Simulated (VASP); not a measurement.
# B3As4 (P-43m) in VASP: a series of runs

The runs below take B3As4 through single point, with PBE.

All numbers are computed with VASP 6.6.1; they aren't measurements. Logs are shortened: lines on timing, memory, paths and dates and some standing lists are left out, and cuts for length are marked.

## Step 1: The cell of the first run

Symmetry: P-43m, No. 215, cubic system. Conventional cell: a = 4.769 Å, b = 4.769 Å, c = 4.769 Å, α = 90.00°, β = 90.00°, γ = 90.00°. B (site symmetry -42m) has 4 As at 2.07 Å within 2.7 Å. Within 2.7 Å of As (site symmetry 3m) lie 3 B at 2.07 Å.

## Step 2: Single point, PBE

The input, INCAR:

```
SYSTEM = B3As4
  PREC = Accurate
  ENCUT = 500
  EDIFF = 1E-6
  ISMEAR = 0
  SIGMA = 0.1
  LREAL = .False.
  LASPH = .True.
  NELM = 120
  ALGO = Normal
  ISIF = 2
  LWAVE = .False.
  LCHARG = .True.
  GGA = PE
  LELF = .True.
  LVHAR = .True.
  NBANDS = 24
  GGA_COMPAT = .False.
```

The input, KPOINTS:

```
Automatic mesh
0
Gamma
  6 6 6
  0 0 0
```

The input, POSCAR:

```
B3As4
1.0
    4.7689594832      0.0000000000      0.0000000000
    0.0000000000      4.7689594832      0.0000000000
    0.0000000000      0.0000000000      4.7689594832
B As
3 4
Direct
    0.5000000000      0.0000000000      0.5000000000
    0.0000000000      0.5000000000      0.5000000000
    0.5000000000      0.5000000000      0.0000000000
    0.7524300653      0.7524300653      0.2475699347
    0.2475699347      0.2475699347      0.2475699347
    0.7524300653      0.2475699347      0.7524300653
    0.2475699347      0.7524300653      0.7524300653
```

Potentials or basis: VASP PAW PBE potentials, release 64 (B, As).

The run is started by

```
cat potpaw_PBE.64/B/POTCAR potpaw_PBE.64/As/POTCAR > POTCAR
mpirun -np 1 vasp_std > vasp.out
```

OUTCAR:

```text
SYSTEM = B3As4
   PREC = Accurate
   ENCUT = 500
   EDIFF = 1E-6
   ISMEAR = 0
   LREAL = .False.
   LASPH = .True.
   NELM = 120
   ISIF = 2
   GGA = PE

 ion  position               nearest neighbor table
   1  0.500  0.000  0.500-   4 2.07   5 2.07   6 2.07   7 2.07
   2  0.000  0.500  0.500-   4 2.07   5 2.07   6 2.07   7 2.07
   3  0.500  0.500  0.000-   4 2.07   5 2.07   6 2.07   7 2.07
   4  0.752  0.752  0.248-   1 2.07   2 2.07   3 2.07
   5  0.248  0.248  0.248-   1 2.07   2 2.07   3 2.07
   6  0.752  0.248  0.752-   1 2.07   2 2.07   3 2.07
   7  0.248  0.752  0.752-   1 2.07   2 2.07   3 2.07

  LATTYP: Found a simple cubic cell.
 ALAT       =     4.7689594832

  Lattice vectors:

 A1 = (   4.7689594832,   0.0000000000,   0.0000000000)
 A2 = (   0.0000000000,   4.7689594832,   0.0000000000)
 A3 = (   0.0000000000,   0.0000000000,   4.7689594832)

Analysis of symmetry for initial positions (statically):
=====================================================================
 Subroutine PRICEL returns:
 Original cell was already a primitive cell.

 Routine SETGRP: Setting up the symmetry group for a
 simple cubic supercell.

 Subroutine GETGRP returns: Found 24 space group operations
 (whereof 24 operations were pure point group operations)
 out of a pool of 48 trial point group operations.

The static configuration has the point symmetry T_d .

Analysis of symmetry for dynamics (positions and initial velocities):
=====================================================================
 Subroutine PRICEL returns:
 Original cell was already a primitive cell.

 Routine SETGRP: Setting up the symmetry group for a
 simple cubic supercell.

 Subroutine GETGRP returns: Found 24 space group operations
 (whereof 24 operations were pure point group operations)
 out of a pool of 48 trial point group operations.

The dynamic configuration has the point symmetry T_d .

 Subroutine INISYM returns: Found 24 space group operations
 (whereof 24 operations are pure point group operations),
 and found     1 'primitive' translations

----------------------------------------------------------------------------------------

                                     Primitive cell

  volume of cell :     108.4603

  direct lattice vectors                    reciprocal lattice vectors
     4.768959483  0.000000000  0.000000000     0.209689347  0.000000000  0.000000000
     0.000000000  4.768959483  0.000000000     0.000000000  0.209689347  0.000000000
     0.000000000  0.000000000  4.768959483     0.000000000  0.000000000  0.209689347

  length of vectors
     4.768959483  4.768959483  4.768959483     0.209689347  0.209689347  0.209689347

  position of ions in fractional coordinates (direct lattice)
     0.500000000  0.000000000  0.500000000
     0.000000000  0.500000000  0.500000000
     0.500000000  0.500000000  0.000000000
     0.752430065  0.752430065  0.247569935
     0.247569935  0.247569935  0.247569935
     0.752430065  0.247569935  0.752430065
     0.247569935  0.752430065  0.752430065

  ion indices of the primitive-cell ions
   primitive index   ion index
                 1           1
                 2           2
                 3           3
                 4           4
                 5           5
                 6           6
                 7           7

----------------------------------------------------------------------------------------

 KPOINTS: Automatic mesh

Automatic generation of k-mesh.
 Grid dimensions read from file:
 generate k-points for:    6    6    6

 Generating k-lattice:

  Cartesian coordinates                     Fractional coordinates (reciprocal lattice)
     0.034948225  0.000000000  0.000000000     0.166666667  0.000000000  0.000000000
     0.000000000  0.034948225  0.000000000     0.000000000  0.166666667  0.000000000
     0.000000000  0.000000000  0.034948225     0.000000000  0.000000000  0.166666667

  Length of vectors
     0.034948225  0.034948225  0.034948225

  Shift w.r.t. Gamma in fractional coordinates (k-lattice)
     0.000000000  0.000000000  0.000000000

 Subroutine IBZKPT returns following result:
 ===========================================

 Found     20 irreducible k-points:

 Following reciprocal coordinates:
            Coordinates               Weight
  0.000000  0.000000  0.000000      1.000000
  0.166667  0.000000  0.000000      6.000000
  0.333333  0.000000  0.000000      6.000000
  0.500000  0.000000  0.000000      3.000000
  0.166667  0.166667  0.000000     12.000000
  0.333333  0.166667  0.000000     24.000000
[... 12 lines left out ...]
  0.500000  0.500000  0.333333      6.000000
  0.500000  0.500000  0.500000      1.000000
   k-points           NKPTS =     20   k-points in BZ     NKDIM =     20   number of bands    NBANDS=     24
   number of dos      NEDOS =    301   number of ions     NIONS =      7
   total plane-waves  NPLWV =  46656
   dimension x,y,z NGX =    36 NGY =   36 NGZ =   36
   dimension x,y,z NGXF=    72 NGYF=   72 NGZF=   72
   ions per type =               3   4
   NGX,Y,Z   is equivalent  to a cutoff of  12.55, 12.55, 12.55 a.u.
   NGXF,Y,Z  is equivalent  to a cutoff of  25.10, 25.10, 25.10 a.u.
 SYSTEM =  B3As4
   PREC   = accura    normal or accurate (medium, high low for compatibility)
   ISTART =      0    job   : 0-new  1-cont  2-samecut
   ICHARG =      2    charge: 1-file 2-atom 10-const
   ISPIN  =      1    spin polarized calculation?
   LNONCOLLINEAR =      F non collinear calculations
   LSORBIT =      F    spin-orbit coupling
   LASPH  =      T    aspherical Exc in radial PAW
   ENCUT  =  500.0 eV  36.75 Ry    6.06 a.u.   8.69  8.69  8.69*2*pi/ulx,y,z
   NELM   =    120;   NELMIN=  2; NELMDL= -5     # of ELM steps
   EDIFF  = 0.1E-05   stopping-criterion for ELM
   LREAL  =      F    real-space projection
   EDIFFG = 0.1E-04   stopping-criterion for IOM
   NSW    =      0    number of steps for IOM
   IBRION =     -1    ionic relax: 0-MD 1-quasi-New 2-CG
   NFREE  =      0    steps in history (QN), initial steepest desc. (CG)
   ISIF   =      2    stress and relaxation
   ISYM   =      2    0-nonsym 1-usesym 2-fastsym
   POTIM  = 0.5000    time-step for ionic-motion
   TEBEG  =    0.0;   TEEND  =   0.0 temperature during run
   PSTRESS=    0.0 pullay stress
   NELECT =      29.0000    total number of electrons
   NUPDOWN=      -1.0000    fix difference up-down
   EMIN   =  10.00;   EMAX   =-10.00  energy-range for DOS
   EFERMI =   0.00;   METHOD = LEGACY
   ISMEAR =     0;   SIGMA  =   0.10  broadening in eV -4-tet -1-fermi 0-gaus
   EFERMI_NEDOS =   21; number of points for ismear=-14 and -15
   IALGO  =     38    algorithm
   IMIX   =      4    mixing-type and parameters
     AMIX     =   0.40;   BMIX     =  1.00
     AMIX_MAG =   1.60;   BMIX_MAG =  1.00
  volume/ion in A,a.u.               =      15.49       104.56
  Fermi-wavevector in a.u.,A,eV,Ry     =   1.054671  1.993040 15.134194  1.112332
  Thomas-Fermi vector in A             =   2.189841
   LORBIT       =      0    0 simple, 1 ext, 2 COOP (PROOUT), +10 PAW based schemes
   GGA     = PE    functional components
   LHFCALC =     F    Hartree Fock is set to
   AEXX    =    0.0000 exact exchange contribution
   IVDW    =     0    specifies the selected vdW correction
   LEPSILON=     F    determine dielectric tensor
   LRPA    =     F    only Hartree local field effects (RPA)
 non-spin polarized calculation
 Gauss-broadening in eV      SIGMA  =   0.10
  energy-cutoff  :      500.00
  volume of cell :      108.46
 maximum number of plane-waves:      2800
 NGX is ok and might be reduce to    36

 number of electron      28.9999999 magnetization

 Free energy of the ion-electron system (eV)
  ---------------------------------------------------
  ext. energy  EPLUGINS =         0.00000000
  ---------------------------------------------------
  free energy    TOTEN  =       -37.22325232 eV

  energy without entropy =      -37.21156572  energy(sigma->0) =      -37.21740902

 E-fermi :   5.3618     XC(G=0): -10.2982

 val. band max:        5.2549050953   @ k =   0.3333   0.3333   0.1667
 cond. band min:       5.3768423118   @ k =   0.3333   0.0000   0.0000
 fundamental gap:      0.1219372165
 Fermi energy:         5.3618033972

 k-point     1 :       0.0000    0.0000    0.0000
  band No.  band energies     occupation
      1      -9.5336      2.00000
      2      -5.4140      2.00000
      3      -5.4140      2.00000
      4      -5.4140      2.00000
      5      -3.1067      2.00000
      6      -3.1067      2.00000
[... 16 lines left out ...]
     23      10.1060      0.00000
     24      10.1060      0.00000

 k-point     2 :       0.1667    0.0000    0.0000
  band No.  band energies     occupation
      1      -9.3864      2.00000
      2      -6.0895      2.00000
      3      -5.3793      2.00000
      4      -5.3793      2.00000
      5      -3.0159      2.00000
      6      -2.4174      2.00000
[... 16 lines left out ...]
     23       9.9583      0.00000
     24      10.8595      0.00000

 k-point     3 :       0.3333    0.0000    0.0000
  band No.  band energies     occupation
      1      -8.9571      2.00000
      2      -7.1675      2.00000
      3      -5.3069      2.00000
      4      -5.3069      2.00000
      5      -2.8016      2.00000
      6      -1.3585      2.00000
[... 16 lines left out ...]
     23      10.5466      0.00000
     24      12.2857      0.00000
[... 406 lines left out ...]
 k-point    19 :       0.5000    0.5000    0.3333
  band No.  band energies     occupation
      1      -7.0259      2.00000
      2      -6.9783      2.00000
      3      -6.9783      2.00000
      4      -6.1947      2.00000
      5      -2.6571      2.00000
      6      -2.6489      2.00000
[... 16 lines left out ...]
     23      10.6544      0.00000
     24      10.9276      0.00000

 k-point    20 :       0.5000    0.5000    0.5000
  band No.  band energies     occupation
      1      -6.8871      2.00000
      2      -6.8871      2.00000
      3      -6.8871      2.00000
      4      -6.1979      2.00000
      5      -2.9971      2.00000
      6      -2.9971      2.00000
[... 16 lines left out ...]
     23      10.6972      0.00000
     24      10.6972      0.00000

------------------------ aborting loop because EDIFF is reached ----------------------------------------

  FORCE on cell =-STRESS in cart. coord.  units (eV):
  Direction    XX          YY          ZZ          XY          YZ          ZX
  --------------------------------------------------------------------------------------
  -------------------------------------------------------------------------------------
  Total        0.3018945      0.3018945      0.3018945      0.0000000     -0.0000000      0.0000000
  in kB        4.4595897      4.4595897      4.4595897      0.0000000     -0.0000000      0.0000000
  external PRESSURE =       4.4595897 kB  Pullay stress =       0.0000000 kB

 VOLUME and BASIS-vectors are now :
 -----------------------------------------------------------------------------
  energy-cutoff  :      500.00
  volume of cell :      108.46
      direct lattice vectors                 reciprocal lattice vectors
     4.768959483  0.000000000  0.000000000     0.209689347  0.000000000  0.000000000
     0.000000000  4.768959483  0.000000000     0.000000000  0.209689347  0.000000000
     0.000000000  0.000000000  4.768959483     0.000000000  0.000000000  0.209689347

 POSITION                                       TOTAL-FORCE (eV/Angst)
 -----------------------------------------------------------------------------------
      2.38448      0.00000      2.38448         0.000000     -0.000000      0.000000
      0.00000      2.38448      2.38448         0.000000     -0.000000      0.000000
      2.38448      2.38448      0.00000         0.000000     -0.000000      0.000000
      3.58831      3.58831      1.18065         0.024648      0.024648     -0.024648
      1.18065      1.18065      1.18065        -0.024648     -0.024648     -0.024648
      3.58831      1.18065      3.58831         0.024648     -0.024648      0.024648
      1.18065      3.58831      3.58831        -0.024648      0.024648      0.024648
 -----------------------------------------------------------------------------------
    total drift:                               -0.000000     -0.000000      0.000000

  FREE ENERGIE OF THE ION-ELECTRON SYSTEM (eV)
  ---------------------------------------------------
  free  energy   TOTEN  =       -37.2232523222 eV

  energy  without entropy=      -37.2115657216  energy(sigma->0) =      -37.21740902
```

Run time: 41 s. Hardware: 1 thread of Intel Xeon 8481C, shared host; peak memory 0.21 GiB.

Results:

```
Free energy            : -37.2233 eV
Pressure               : 0.4 GPa
Largest force          : 0.043 eV/Å
Band gap on the k mesh : zero (an odd number of electrons rules out a gap without spin polarisation)
```

Forces in eV/Å, atoms in the order of the input:
```
B    0.000  0.000  0.000
B    0.000  0.000  0.000
B    0.000  0.000  0.000
As   0.025  0.025 -0.025
As  -0.025 -0.025 -0.025
As   0.025 -0.025  0.025
As  -0.025  0.025  0.025
```

Caveat: an odd number of electrons without spin polarisation forces a metal; a magnetic or distorted state may lie lower.

## Step 3: Single point, PBE (14.56 Å³/atom)

This run uses another cell than the first one, of 14.56 Å³/atom.

The input, INCAR:

```
  PREC = Accurate
  ENCUT = 500
  EDIFF = 1E-6
  ISMEAR = 0
  SIGMA = 0.1
  LREAL = False
  LASPH = True
  NELM = 120
  ALGO = Normal
  ISIF = 2
  LWAVE = False
  LCHARG = False
  GGA = PE
  NBANDS = 24
  GGA_COMPAT = False
```

The input, KPOINTS:

```
regular mesh
0
Gamma
  6 6 6
```

The input, POSCAR:

```
B3As4
1.0
    4.6716064628      0.0000000000      0.0000000000
    0.0000000000      4.6716064628      0.0000000000
    0.0000000000      0.0000000000      4.6716064628
B As
3 4
Direct
    0.5000000000      0.0000000000      0.5000000000
    0.0000000000      0.5000000000      0.5000000000
    0.5000000000      0.5000000000      0.0000000000
    0.7557916754      0.7557916754      0.2442083246
    0.2442083246      0.2442083246      0.2442083246
    0.7557916754      0.2442083246      0.7557916754
    0.2442083246      0.7557916754      0.7557916754
```

Potentials or basis: VASP PAW PBE potentials, release 64 (B, As).

The run is started by

```
cat potpaw_PBE.64/B/POTCAR potpaw_PBE.64/As/POTCAR > POTCAR
mpirun -np 1 vasp_std > vasp.out
```

Wall time 32 s (1 thread of Intel Xeon 8481C, shared host); peak memory 0.21 GiB.

It converged, with:

```yaml
Free_energy: -37.0823 eV
Pressure: 7.0 GPa
Largest_force: 0.054 eV/Å
Band_gap_on_the_k_mesh: zero (an odd number of electrons rules out a gap without spin polarisation)
```

Forces on the atoms (eV/Å):
```
B    0.000  0.000  0.000
B    0.000  0.000  0.000
B    0.000  0.000  0.000
As   0.031  0.031 -0.031
As  -0.031 -0.031 -0.031
As   0.031 -0.031  0.031
As  -0.031  0.031  0.031
```

Levels at points of the mesh, in eV from the Fermi level:
| k point | band 12 | band 13 | band 14 | band 15 | band 16 | band 17 |
| --- | --- | --- | --- | --- | --- | --- |
| (0.00, 0.00, 0.00) | -2.62 | -2.62 | 1.35 | 1.35 | 1.35 | 1.67 |
| (0.50, 0.00, 0.00) | -2.54 | -2.47 | -2.31 | -0.46 | -0.46 | 2.27 |
| (0.50, 0.50, 0.00) | -3.30 | -1.89 | -1.70 | 0.45 | 0.45 | 3.97 |
| (0.50, 0.50, 0.50) | -1.52 | -1.52 | 1.09 | 1.09 | 1.09 | 3.44 |

Caveat: the cell stands under pressure; an odd number of electrons without spin polarisation forces a metal; a magnetic or distorted state may lie lower.

The gap in the log of VASP goes by the Fermi energy; the results here count the filled bands.